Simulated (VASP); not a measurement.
# SrMg (Fm-3m) in VASP: relaxation of the atoms with LDA

Aim: the relaxation of the atoms of SrMg with LDA.

Program: VASP 6.6.1. These are calculated values, not measurements. Logs are shortened: lines on timing, memory, paths and dates and some standing lists are left out, and cuts for length are marked.

**1. The cell of the first run**

Symmetry: Fm-3m, No. 225, cubic system. Conventional cell: a = 6.999 Å, b = 6.999 Å, c = 6.999 Å, α = 90.00°, β = 90.00°, γ = 90.00°. Sr (site symmetry m-3m) has 6 Mg at 3.50 Å within 4.6 Å. Within 4.6 Å of Mg (site symmetry m-3m) lie 6 Sr at 3.50 Å.

**2. Relaxation of the atoms, LDA**

INCAR reads:

```
SYSTEM = SrMg
PREC = Accurate
ENCUT = 520
EDIFF = 1E-7
ISMEAR = -1
SIGMA = 0.1
LREAL = .FALSE.
LASPH = .TRUE.
NELM = 120
ALGO = Normal
ISIF = 2
LWAVE = .FALSE.
LCHARG = .FALSE.
IBRION = 2
NSW = 80
EDIFFG = -0.1
GGA_COMPAT = .FALSE.
NELMIN = 4
```

KPOINTS reads:

```
regular mesh
0
G
  5 5 5
  0 0 0
```

POSCAR reads:

```
SrMg
1.0
    0.0000000000      3.4995140000      3.4995140000
    3.4995140000      0.0000000000      3.4995140000
    3.4995140000      3.4995140000      0.0000000000
Sr Mg
1 1
Direct
    0.5000000000      0.5000000000      0.5000000000
    0.0000000000      0.0000000000      0.0000000000
```

Potentials or basis: VASP PAW LDA potentials, release 64 (Sr_sv, Mg).

Run with:

```
$ cat potpaw_LDA.64/Sr_sv/POTCAR potpaw_LDA.64/Mg/POTCAR > POTCAR
$ mpirun -np 1 vasp_std > vasp.out
```

OUTCAR:

```text
SYSTEM = SrMg
   PREC = Accurate
   ENCUT = 520
   EDIFF = 1E-7
   ISMEAR = -1
   LREAL = .FALSE.
   LASPH = .TRUE.
   NELM = 120
   ISIF = 2
   IBRION = 2
   NSW = 80
   EDIFFG = -0.1
   NELMIN = 4

 ion  position               nearest neighbor table
   1  0.500  0.500  0.500-   2 3.50   2 3.50   2 3.50   2 3.50   2 3.50   2 3.50
   2  0.000  0.000  0.000-   1 3.50   1 3.50   1 3.50   1 3.50   1 3.50   1 3.50

  LATTYP: Found a face centered cubic cell.
 ALAT       =     6.9990280000

  Lattice vectors:

 A1 = (   0.0000000000,   3.4995140000,   3.4995140000)
 A2 = (   3.4995140000,   0.0000000000,   3.4995140000)
 A3 = (   3.4995140000,   3.4995140000,   0.0000000000)

Analysis of symmetry for initial positions (statically):
=====================================================================
 Subroutine PRICEL returns:
 Original cell was already a primitive cell.

 Routine SETGRP: Setting up the symmetry group for a
 face centered cubic supercell.

 Subroutine GETGRP returns: Found 48 space group operations
 (whereof 48 operations were pure point group operations)
 out of a pool of 48 trial point group operations.

The static configuration has the point symmetry O_h .

Analysis of symmetry for dynamics (positions and initial velocities):
=====================================================================
 Subroutine PRICEL returns:
 Original cell was already a primitive cell.

 Routine SETGRP: Setting up the symmetry group for a
 face centered cubic supercell.

 Subroutine GETGRP returns: Found 48 space group operations
 (whereof 48 operations were pure point group operations)
 out of a pool of 48 trial point group operations.

The dynamic configuration has the point symmetry O_h .

 Subroutine INISYM returns: Found 48 space group operations
 (whereof 48 operations are pure point group operations),
 and found     1 'primitive' translations

----------------------------------------------------------------------------------------

                                     Primitive cell

  volume of cell :      85.7143

  direct lattice vectors                    reciprocal lattice vectors
     0.000000000  3.499514000  3.499514000    -0.142876982  0.142876982  0.142876982
     3.499514000  0.000000000  3.499514000     0.142876982 -0.142876982  0.142876982
     3.499514000  3.499514000  0.000000000     0.142876982  0.142876982 -0.142876982

  length of vectors
     4.949060161  4.949060161  4.949060161     0.247470193  0.247470193  0.247470193

  position of ions in fractional coordinates (direct lattice)
     0.500000000  0.500000000  0.500000000
     0.000000000  0.000000000  0.000000000

  ion indices of the primitive-cell ions
   primitive index   ion index
                 1           1
                 2           2

----------------------------------------------------------------------------------------

 KPOINTS: regular mesh

Automatic generation of k-mesh.
 Grid dimensions read from file:
 generate k-points for:    5    5    5

 Generating k-lattice:

  Cartesian coordinates                     Fractional coordinates (reciprocal lattice)
    -0.028575396  0.028575396  0.028575396     0.200000000  0.000000000  0.000000000
     0.028575396 -0.028575396  0.028575396     0.000000000  0.200000000  0.000000000
     0.028575396  0.028575396 -0.028575396     0.000000000  0.000000000  0.200000000

  Length of vectors
     0.049494039  0.049494039  0.049494039

  Shift w.r.t. Gamma in fractional coordinates (k-lattice)
     0.000000000  0.000000000  0.000000000

 Subroutine IBZKPT returns following result:
 ===========================================

 Found     10 irreducible k-points:

 Following reciprocal coordinates:
            Coordinates               Weight
  0.000000  0.000000  0.000000      1.000000
  0.200000  0.000000  0.000000      8.000000
  0.400000  0.000000  0.000000      8.000000
  0.200000  0.200000  0.000000      6.000000
  0.400000  0.200000  0.000000     24.000000
 -0.400000  0.200000  0.000000     24.000000
 -0.200000  0.200000  0.000000     12.000000
  0.400000  0.400000  0.000000      6.000000
 -0.400000  0.400000  0.000000     12.000000
 -0.400000  0.400000  0.200000     24.000000
   k-points           NKPTS =     10   k-points in BZ     NKDIM =     10   number of bands    NBANDS=     10
   number of dos      NEDOS =    301   number of ions     NIONS =      2
   total plane-waves  NPLWV =  64000
   dimension x,y,z NGX =    40 NGY =   40 NGZ =   40
   dimension x,y,z NGXF=    80 NGYF=   80 NGZF=   80
   ions per type =               1   1
   NGX,Y,Z   is equivalent  to a cutoff of  13.44, 13.44, 13.44 a.u.
   NGXF,Y,Z  is equivalent  to a cutoff of  26.87, 26.87, 26.87 a.u.
 SYSTEM =  SrMg
   PREC   = accura    normal or accurate (medium, high low for compatibility)
   ISTART =      0    job   : 0-new  1-cont  2-samecut
   ICHARG =      2    charge: 1-file 2-atom 10-const
   ISPIN  =      1    spin polarized calculation?
   LNONCOLLINEAR =      F non collinear calculations
   LSORBIT =      F    spin-orbit coupling
   LASPH  =      T    aspherical Exc in radial PAW
   ENCUT  =  520.0 eV  38.22 Ry    6.18 a.u.   9.20  9.20  9.20*2*pi/ulx,y,z
   NELM   =    120;   NELMIN=  4; NELMDL= -5     # of ELM steps
   EDIFF  = 0.1E-06   stopping-criterion for ELM
   LREAL  =      F    real-space projection
   EDIFFG = -.1E+00   stopping-criterion for IOM
   NSW    =     80    number of steps for IOM
   IBRION =      2    ionic relax: 0-MD 1-quasi-New 2-CG
   NFREE  =      1    steps in history (QN), initial steepest desc. (CG)
   ISIF   =      2    stress and relaxation
   ISYM   =      2    0-nonsym 1-usesym 2-fastsym
   POTIM  = 0.5000    time-step for ionic-motion
   TEBEG  =    0.0;   TEEND  =   0.0 temperature during run
   PSTRESS=    0.0 pullay stress
   NELECT =      12.0000    total number of electrons
   NUPDOWN=      -1.0000    fix difference up-down
   EMIN   =  10.00;   EMAX   =-10.00  energy-range for DOS
   EFERMI =   0.00;   METHOD = LEGACY
   ISMEAR =    -1;   SIGMA  =   0.10  broadening in eV -4-tet -1-fermi 0-gaus
   EFERMI_NEDOS =   21; number of points for ismear=-14 and -15
   IALGO  =     38    algorithm
   IMIX   =      4    mixing-type and parameters
     AMIX     =   0.40;   BMIX     =  1.00
     AMIX_MAG =   1.60;   BMIX_MAG =  1.00
  volume/ion in A,a.u.               =      42.86       289.21
  Fermi-wavevector in a.u.,A,eV,Ry     =   0.850062  1.606385  9.831654  0.722606
  Thomas-Fermi vector in A             =   1.965981
   LORBIT       =      0    0 simple, 1 ext, 2 COOP (PROOUT), +10 PAW based schemes
   GGA     = CA    functional components
   LHFCALC =     F    Hartree Fock is set to
   AEXX    =    0.0000 exact exchange contribution
   IVDW    =     0    specifies the selected vdW correction
   LEPSILON=     F    determine dielectric tensor
   LRPA    =     F    only Hartree local field effects (RPA)
 conjugate gradient relaxation of ions
 non-spin polarized calculation
  energy-cutoff  :      520.00
  volume of cell :       85.71
 maximum number of plane-waves:      2334
 NGX is ok and might be reduce to    40

 number of electron      12.0000000 magnetization

 Free energy of the ion-electron system (eV)
  ---------------------------------------------------
  ext. energy  EPLUGINS =         0.00000000
  ---------------------------------------------------
  free energy    TOTEN  =        -3.26211529 eV

  energy without entropy =       -3.20141294  energy(sigma->0) =       -3.23176412

 E-fermi :   1.0864     XC(G=0):  -7.6051

 val. band max:        1.0597773747   @ k =  -0.4000   0.4000   0.2000
 cond. band min:       1.2320109842   @ k =  -0.2000   0.2000   0.0000
 fundamental gap:      0.1722336095
 Fermi energy:         1.0864290056

 k-point     1 :       0.0000    0.0000    0.0000
  band No.  band energies     occupation
      1     -35.1029      2.00000
      2     -17.1739      2.00000
      3     -17.1739      2.00000
      4     -17.1739      2.00000
      5      -3.3322      2.00000
      6       2.9884      0.00000
      7       2.9884      0.00000
      8       2.9884      0.00000
      9       3.6391      0.00000
     10       3.6391      0.00000

 k-point     2 :       0.2000    0.0000    0.0000
  band No.  band energies     occupation
      1     -35.1023      2.00000
      2     -17.1902      2.00000
      3     -17.1761      2.00000
      4     -17.1761      2.00000
      5      -2.9154      2.00000
      6       1.8865      0.00067
      7       2.6810      0.00000
      8       2.6810      0.00000
      9       3.5408      0.00000
     10       3.5408      0.00000

 k-point     3 :       0.4000    0.0000    0.0000
  band No.  band energies     occupation
      1     -35.1014      2.00000
      2     -17.2164      2.00000
      3     -17.1798      2.00000
      4     -17.1798      2.00000
      5      -1.7635      2.00000
      6       0.0109      1.99996
      7       2.1015      0.00008
      8       2.1015      0.00008
      9       4.4725      0.00000
     10       4.4763      0.00000

 k-point     4 :       0.2000    0.2000    0.0000
  band No.  band energies     occupation
      1     -35.1021      2.00000
      2     -17.1894      2.00000
      3     -17.1799      2.00000
      4     -17.1799      2.00000
      5      -2.7926      2.00000
      6       1.9766      0.00027
      7       2.3718      0.00001
      8       2.8070      0.00000
      9       2.8070      0.00000
     10       3.8675      0.00000

 k-point     5 :       0.4000    0.2000    0.0000
  band No.  band energies     occupation
      1     -35.1013      2.00000
      2     -17.2082      2.00000
      3     -17.1857      2.00000
      4     -17.1840      2.00000
      5      -1.9438      2.00000
      6       0.7447      1.93647
      7       1.6422      0.00768
      8       2.4348      0.00000
      9       3.2885      0.00000
     10       4.5228      0.00000

 k-point     6 :      -0.4000    0.2000    0.0000
  band No.  band energies     occupation
      1     -35.1010      2.00000
      2     -17.2145      2.00000
      3     -17.1917      2.00000
      4     -17.1828      2.00000
      5      -1.1516      2.00000
      6      -0.2089      2.00000
      7       1.3743      0.10639
      8       2.1534      0.00005
      9       3.8864      0.00000
     10       4.5642      0.00000

 k-point     7 :      -0.2000    0.2000    0.0000
  band No.  band energies     occupation
      1     -35.1016      2.00000
      2     -17.2025      2.00000
      3     -17.1868      2.00000
      4     -17.1780      2.00000
      5      -2.2686      2.00000
      6       1.2320      0.37822
      7       1.5545      0.01838
      8       2.3351      0.00001
      9       3.6668      0.00000
     10       4.3261      0.00000

 k-point     8 :       0.4000    0.4000    0.0000
  band No.  band energies     occupation
      1     -35.1008      2.00000
      2     -17.2127      2.00000
      3     -17.1896      2.00000
      4     -17.1896      2.00000
      5      -1.6031      2.00000
      6       0.6769      1.96723
      7       1.7052      0.00410
      8       2.8507      0.00000
      9       2.8507      0.00000
     10       4.0779      0.00000

 k-point     9 :      -0.4000    0.4000    0.0000
  band No.  band energies     occupation
      1     -35.1006      2.00000
      2     -17.2118      2.00000
      3     -17.1982      2.00000
      4     -17.1888      2.00000
      5      -1.1253      2.00000
      6       0.6239      1.98059
      7       0.8786      1.77753
      8       2.5279      0.00000
      9       2.7259      0.00000
     10       4.6773      0.00000

 k-point    10 :      -0.4000    0.4000    0.2000
  band No.  band energies     occupation
      1     -35.1008      2.00000
      2     -17.2087      2.00000
      3     -17.1981      2.00000
      4     -17.1883      2.00000
      5      -1.1860      2.00000
      6       0.4941      1.99466
      7       1.0598      1.13247
      8       1.7910      0.00174
      9       3.9973      0.00000
     10       4.0022      0.00000

------------------------ aborting loop because EDIFF is reached ----------------------------------------

  FORCE on cell =-STRESS in cart. coord.  units (eV):
  Direction    XX          YY          ZZ          XY          YZ          ZX
  --------------------------------------------------------------------------------------
  -------------------------------------------------------------------------------------
  Total       -0.7352166     -0.7352166     -0.7352166     -0.0000000      0.0000000     -0.0000000
  in kB      -13.7427194    -13.7427194    -13.7427194     -0.0000000      0.0000000     -0.0000000
  external PRESSURE =     -13.7427194 kB  Pullay stress =       0.0000000 kB

 VOLUME and BASIS-vectors are now :
 -----------------------------------------------------------------------------
  energy-cutoff  :      520.00
  volume of cell :       85.71
      direct lattice vectors                 reciprocal lattice vectors
     0.000000000  3.499514000  3.499514000    -0.142876982  0.142876982  0.142876982
     3.499514000  0.000000000  3.499514000     0.142876982 -0.142876982  0.142876982
     3.499514000  3.499514000  0.000000000     0.142876982  0.142876982 -0.142876982

 POSITION                                       TOTAL-FORCE (eV/Angst)
 -----------------------------------------------------------------------------------
      3.49951      3.49951      3.49951        -0.000000      0.000000      0.000000
      0.00000      0.00000      0.00000         0.000000     -0.000000     -0.000000
 -----------------------------------------------------------------------------------
    total drift:                               -0.000000     -0.000000      0.000000

  FREE ENERGIE OF THE ION-ELECTRON SYSTEM (eV)
  ---------------------------------------------------
  free  energy   TOTEN  =        -3.2621152938 eV

  energy  without entropy=       -3.2014129398  energy(sigma->0) =       -3.23176412

 reached required accuracy - stopping structural energy minimisation
```

Wall time 12 s (1 thread of Intel Xeon 8481C, shared host); peak memory 0.19 GiB.

Results:

```
Free energy             : -3.2621 eV
Pressure after relaxing : -1.4 GPa
Band gap on the k mesh  : zero (bands 6 and 7 overlap by 2.11 eV)
```

Final structure:
```
Sr Mg
1.0
     0.00000    3.49951    3.49951
     3.49951    0.00000    3.49951
     3.49951    3.49951    0.00000
Sr Mg
1 1
Direct
  0.50000 0.50000 0.50000
  0.00000 0.00000 0.00000
```

Levels at points of the mesh, in eV from the Fermi level:
```tsv
k point	band 3	band 4	band 5	band 6	band 7	band 8	band 9	band 10
(0.00, 0.00, 0.00)	-18.26	-18.26	-4.42	1.90	1.90	1.90	2.55	2.55
```

Caveat: the relaxation stopped at its first step, so nothing moved.

The gap in the log of VASP goes by the Fermi energy; the results here count the filled bands.